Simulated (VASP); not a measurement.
# Y (P6_3/mmc) in VASP: further runs

Runs on Y. Level: PBE. Tasks: single point.

Everything below comes from runs of VASP 6.6.1. Logs are shortened: lines on timing, memory, paths and dates and some standing lists are left out, and cuts for length are marked.

### 1 The cell of the first run

It takes space group P6_3/mmc (No. 194, hexagonal). Conventional cell: a = 3.602 Å, b = 3.602 Å, c = 11.553 Å, α = 90.00°, β = 90.00°, γ = 120.00°. Y (site symmetry -3m) has 12 Y at 3.56 to 3.60 Å within 4.7 Å. Within 4.7 Å of Y (site symmetry -6m2) lie 12 Y at 3.56 to 3.60 Å.

### 2 Single point, PBE, collinear spin

INCAR reads:

```
SYSTEM = Y
ALGO = Normal ; EDIFF = 1E-7
ENCUT = 520 ; GGA = PE
ISIF = 2 ; ISMEAR = -1
ISPIN = 2 ; LASPH = .TRUE.
LCHARG = .TRUE. ; LELF = .TRUE.
LMAXMIX = 4 ; LORBIT = 11
LREAL = .FALSE. ; LVHAR = .TRUE.
LWAVE = .FALSE. ; MAGMOM = 1 1 1 1
NBANDS = 34 ; NELM = 150
PREC = Accurate ; SIGMA = 0.05
```

KPOINTS reads:

```
k-points
0
G
  10 10 3
  0 0 0
```

POSCAR reads:

```
Y
1.0
    3.6018827890      0.0000000000      0.0000000000
   -1.8009413945      3.1193219967      0.0000000000
    0.0000000000      0.0000000000     11.5531338631
Y
4
Direct
    0.0000000000      0.0000000000      0.0000000000
    0.0000000000      0.0000000000      0.5000000000
    0.3333333333      0.6666666667      0.2500000000
    0.6666666667      0.3333333333      0.7500000000
```

Potentials or basis: VASP PAW PBE potentials, release 64 (Y_sv).

On the command line:

```sh
> cat potpaw_PBE.64/Y_sv/POTCAR > POTCAR
> mpirun -np 1 vasp_std > vasp.out
```

OUTCAR:

```text
SYSTEM = Y
   EDIFF = 1E-7
   ENCUT = 520
   GGA = PE
   ISIF = 2
   ISMEAR = -1
   ISPIN = 2
   LASPH = .TRUE.
   LORBIT = 11
   LREAL = .FALSE.
   NELM = 150
   PREC = Accurate

 ion  position               nearest neighbor table
   1  0.000  0.000  0.000-   3 3.56   4 3.56   3 3.56   4 3.56   4 3.56   3 3.56
   2  0.000  0.000  0.500-   3 3.56   4 3.56   3 3.56   4 3.56   4 3.56   3 3.56
   3  0.333  0.667  0.250-   1 3.56   2 3.56   1 3.56   2 3.56   1 3.56   2 3.56
   4  0.667  0.333  0.750-   1 3.56   2 3.56   1 3.56   2 3.56   1 3.56   2 3.56

  LATTYP: Found a hexagonal cell.
 ALAT       =     3.6018827890
 C/A-ratio  =     3.2075263244

  Lattice vectors:

 A1 = (   3.6018827890,   0.0000000000,   0.0000000000)
 A2 = (  -1.8009413945,   3.1193219967,   0.0000000000)
 A3 = (   0.0000000000,   0.0000000000,  11.5531338631)

Analysis of symmetry for initial positions (statically):
=====================================================================
 Subroutine PRICEL returns:
 Original cell was already a primitive cell.

 Routine SETGRP: Setting up the symmetry group for a
 hexagonal supercell.

 Subroutine GETGRP returns: Found 24 space group operations
 (whereof 12 operations were pure point group operations)
 out of a pool of 24 trial point group operations.

The static configuration has the point symmetry D_3d.
 The point group associated with its full space group is D_6h.

Analysis of symmetry for dynamics (positions and initial velocities):
=====================================================================
 Subroutine PRICEL returns:
 Original cell was already a primitive cell.

 Routine SETGRP: Setting up the symmetry group for a
 hexagonal supercell.

 Subroutine GETGRP returns: Found 24 space group operations
 (whereof 12 operations were pure point group operations)
 out of a pool of 24 trial point group operations.

The dynamic configuration has the point symmetry D_3d.
 The point group associated with its full space group is D_6h.

Analysis of structural, dynamic, and magnetic symmetry:
=====================================================================
 Subroutine PRICEL returns:
 Original cell was already a primitive cell.

 Routine SETGRP: Setting up the symmetry group for a
 hexagonal supercell.

 Subroutine GETGRP returns: Found 24 space group operations
 (whereof 12 operations were pure point group operations)
 out of a pool of 24 trial point group operations.

The overall configuration has the point symmetry D_3d.
 The point group associated with its full space group is D_6h.

 Subroutine INISYM returns: Found 24 space group operations
 (whereof 12 operations are pure point group operations),
 and found     1 'primitive' translations

----------------------------------------------------------------------------------------

                                     Primitive cell

  volume of cell :     129.8045

  direct lattice vectors                    reciprocal lattice vectors
     3.601882789  0.000000000  0.000000000     0.277632577  0.160291243  0.000000000
    -1.800941394  3.119321997  0.000000000     0.000000000  0.320582486  0.000000000
     0.000000000  0.000000000 11.553133863     0.000000000  0.000000000  0.086556601

  length of vectors
     3.601882789  3.601882789 11.553133863     0.320582486  0.320582486  0.086556601

  position of ions in fractional coordinates (direct lattice)
     0.000000000  0.000000000  0.000000000
     0.000000000  0.000000000  0.500000000
     0.333333333  0.666666667  0.250000000
     0.666666667  0.333333333  0.750000000

  ion indices of the primitive-cell ions
   primitive index   ion index
                 1           1
                 2           2
                 3           3
                 4           4

----------------------------------------------------------------------------------------

 KPOINTS: k-points

Automatic generation of k-mesh.
 Grid dimensions read from file:
 generate k-points for:   10   10    3

 Generating k-lattice:

  Cartesian coordinates                     Fractional coordinates (reciprocal lattice)
     0.027763258  0.016029124  0.000000000     0.100000000 -0.000000000  0.000000000
     0.000000000  0.032058249  0.000000000     0.000000000  0.100000000  0.000000000
     0.000000000  0.000000000  0.028852200     0.000000000  0.000000000  0.333333333

  Length of vectors
     0.032058249  0.032058249  0.028852200

  Shift w.r.t. Gamma in fractional coordinates (k-lattice)
     0.000000000  0.000000000  0.000000000

 Subroutine IBZKPT returns following result:
 ===========================================

 Found     28 irreducible k-points:

 Following reciprocal coordinates:
            Coordinates               Weight
  0.000000  0.000000  0.000000      1.000000
  0.100000  0.000000  0.000000      6.000000
  0.200000  0.000000  0.000000      6.000000
  0.300000  0.000000  0.000000      6.000000
  0.400000  0.000000  0.000000      6.000000
  0.500000  0.000000  0.000000      3.000000
[... 16 lines left out ...]
  0.300000  0.100000  0.333333     24.000000
  0.400000  0.100000  0.333333     24.000000
 [... further k-points ...]
   k-points           NKPTS =     28   k-points in BZ     NKDIM =     28   number of bands    NBANDS=     34
   number of dos      NEDOS =    301   number of ions     NIONS =      4
   total plane-waves  NPLWV =  70560
   dimension x,y,z NGX =    28 NGY =   28 NGZ =   90
   dimension x,y,z NGXF=    56 NGYF=   56 NGZF=  180
   ions per type =               4
   NGX,Y,Z   is equivalent  to a cutoff of  12.92, 12.92, 12.95 a.u.
   NGXF,Y,Z  is equivalent  to a cutoff of  25.85, 25.85, 25.90 a.u.
 SYSTEM =  Y
   PREC   = accura    normal or accurate (medium, high low for compatibility)
   ISTART =      0    job   : 0-new  1-cont  2-samecut
   ICHARG =      2    charge: 1-file 2-atom 10-const
   ISPIN  =      2    spin polarized calculation?
   LNONCOLLINEAR =      F non collinear calculations
   LSORBIT =      F    spin-orbit coupling
   LASPH  =      T    aspherical Exc in radial PAW
   ENCUT  =  520.0 eV  38.22 Ry    6.18 a.u.   6.70  6.70 21.48*2*pi/ulx,y,z
   NELM   =    150;   NELMIN=  2; NELMDL= -5     # of ELM steps
   EDIFF  = 0.1E-06   stopping-criterion for ELM
   LREAL  =      F    real-space projection
   EDIFFG = 0.1E-05   stopping-criterion for IOM
   NSW    =      0    number of steps for IOM
   IBRION =     -1    ionic relax: 0-MD 1-quasi-New 2-CG
   NFREE  =      0    steps in history (QN), initial steepest desc. (CG)
   ISIF   =      2    stress and relaxation
   ISYM   =      2    0-nonsym 1-usesym 2-fastsym
   POTIM  = 0.5000    time-step for ionic-motion
   TEBEG  =    0.0;   TEEND  =   0.0 temperature during run
   PSTRESS=    0.0 pullay stress
   NELECT =      44.0000    total number of electrons
   NUPDOWN=      -1.0000    fix difference up-down
   EMIN   =  10.00;   EMAX   =-10.00  energy-range for DOS
   EFERMI =   0.00;   METHOD = LEGACY
   ISMEAR =    -1;   SIGMA  =   0.05  broadening in eV -4-tet -1-fermi 0-gaus
   EFERMI_NEDOS =   21; number of points for ismear=-14 and -15
   IALGO  =     38    algorithm
   IMIX   =      4    mixing-type and parameters
     AMIX     =   0.40;   BMIX     =  1.00
     AMIX_MAG =   1.60;   BMIX_MAG =  1.00
  volume/ion in A,a.u.               =      32.45       218.99
  Fermi-wavevector in a.u.,A,eV,Ry     =   1.141465  2.157056 17.727601  1.302942
  Thomas-Fermi vector in A             =   2.278165
   LORBIT       =     11    0 simple, 1 ext, 2 COOP (PROOUT), +10 PAW based schemes
   GGA     = PE    functional components
   LHFCALC =     F    Hartree Fock is set to
   AEXX    =    0.0000 exact exchange contribution
   IVDW    =     0    specifies the selected vdW correction
   LEPSILON=     F    determine dielectric tensor
   LRPA    =     F    only Hartree local field effects (RPA)
 spin polarized calculation
  energy-cutoff  :      520.00
  volume of cell :      129.80
 maximum number of plane-waves:      3547
 NGX is ok and might be reduce to    28

 number of electron      43.9999999 magnetization       0.0002902

 Free energy of the ion-electron system (eV)
  ---------------------------------------------------
  ext. energy  EPLUGINS =         0.00000000
  ---------------------------------------------------
  free energy    TOTEN  =       -25.72555215 eV

  energy without entropy =      -25.67128704  energy(sigma->0) =      -25.69841959

 E-fermi :   3.0971     XC(G=0):  -9.4713

 val. band max:        3.0828203883   @ k =   0.3000   0.3000   0.0000
 cond. band min:       3.1104799908   @ k =   0.4000   0.1000   0.3333
 fundamental gap:      0.0276596025
 Fermi energy:         3.0970556096

 spin component 1

 k-point     1 :       0.0000    0.0000    0.0000
  band No.  band energies     occupation
      1     -39.5754      1.00000
      2     -39.5448      1.00000
      3     -39.5348      1.00000
      4     -39.5038      1.00000
      5     -19.8545      1.00000
      6     -19.5782      1.00000
[... 877 lines left out ...]
     33       7.7239      0.00000
     34       7.8896      0.00000

 [... further k-points ...]

 spin component 2

 k-point     1 :       0.0000    0.0000    0.0000
  band No.  band energies     occupation
      1     -39.5754      1.00000
      2     -39.5448      1.00000
      3     -39.5348      1.00000
      4     -39.5038      1.00000
      5     -19.8544      1.00000
      6     -19.5782      1.00000
[... 877 lines left out ...]
     33       7.7240      0.00000
     34       7.8899      0.00000

 [... further k-points ...]

------------------------ aborting loop because EDIFF is reached ----------------------------------------

  FORCE on cell =-STRESS in cart. coord.  units (eV):
  Direction    XX          YY          ZZ          XY          YZ          ZX
  --------------------------------------------------------------------------------------
  -------------------------------------------------------------------------------------
  Total       -0.0860725     -0.0860725     -0.0822525      0.0000000      0.0000000     -0.0000000
  in kB       -1.0623937     -1.0623937     -1.0152427      0.0000000      0.0000000     -0.0000000
  external PRESSURE =      -1.0466767 kB  Pullay stress =       0.0000000 kB

 VOLUME and BASIS-vectors are now :
 -----------------------------------------------------------------------------
  energy-cutoff  :      520.00
  volume of cell :      129.80
      direct lattice vectors                 reciprocal lattice vectors
     3.601882789  0.000000000  0.000000000     0.277632577  0.160291243  0.000000000
    -1.800941394  3.119321997  0.000000000     0.000000000  0.320582486  0.000000000
     0.000000000  0.000000000 11.553133863     0.000000000  0.000000000  0.086556601

 POSITION                                       TOTAL-FORCE (eV/Angst)
 -----------------------------------------------------------------------------------
      0.00000      0.00000      0.00000        -0.000000      0.000000     -0.000000
      0.00000      0.00000      5.77657        -0.000000      0.000000     -0.000000
     -0.00000      2.07955      2.88828         0.000000     -0.000000      0.000000
      1.80094      1.03977      8.66485         0.000000      0.000000     -0.000000
 -----------------------------------------------------------------------------------
    total drift:                                0.000000     -0.000000      0.000000

  FREE ENERGIE OF THE ION-ELECTRON SYSTEM (eV)
  ---------------------------------------------------
  free  energy   TOTEN  =       -25.7255521499 eV

  energy  without entropy=      -25.6712870376  energy(sigma->0) =      -25.69841959

 total charge

# of ion       s       p       d       f       tot
--------------------------------------------------
    1        2.280   6.206   0.949   0.007   9.442
    2        2.280   6.206   0.949   0.007   9.442
    3        2.282   6.213   0.939   0.007   9.441
    4        2.282   6.213   0.939   0.007   9.441
--------------------------------------------------
tot          9.124  24.838   3.777   0.027  37.766

 magnetization (x)

# of ion       s       p       d       f       tot
--------------------------------------------------
    1       -0.000   0.000  -0.000   0.000   0.000
    2       -0.000   0.000  -0.000   0.000   0.000
    3        0.000   0.000   0.000   0.000   0.000
    4        0.000   0.000   0.000   0.000   0.000
--------------------------------------------------
tot         -0.000   0.000   0.000   0.000   0.000
```

Wall time 7.5 min (1 thread of Intel Xeon Platinum 8488C (Sapphire Rapids), shared host); peak memory 0.4 GiB.

Results:

```
Free energy                                           : -25.7256 eV
Pressure                                              : -0.1 GPa
Band gap on the k mesh                                : zero (filled and empty bands overlap)
Net moment                                            : 0.00 μB per cell
Valence electrons inside the program's atomic spheres : Y 9.44
```

Levels at points of the mesh, in eV from the Fermi level:
Spin up:
```csv
k point,band 19,band 20,band 21,band 22,band 23,band 24,band 25,band 26
"(0.00, 0.00, 0.00)",-3.33,-1.94,0.75,0.79,0.85,1.61,1.61,1.66
"(0.50, 0.00, 0.00)",-1.33,-1.21,-0.55,-0.45,-0.30,0.39,0.79,1.37
```
Spin down:
```tsv
k point	band 18	band 19	band 20	band 21	band 22	band 23	band 24	band 25	band 26	band 27
(0.00, 0.00, 0.00)	-3.34	-3.33	-1.94	0.75	0.79	0.85	1.61	1.61	1.66	1.66
(0.50, 0.00, 0.00)	-1.79	-1.33	-1.21	-0.55	-0.45	-0.30	0.39	0.79	1.37	1.55
```

(Part 1 of 3 ends here.)

The gap in the log of VASP goes by the Fermi energy; the results here count the filled bands.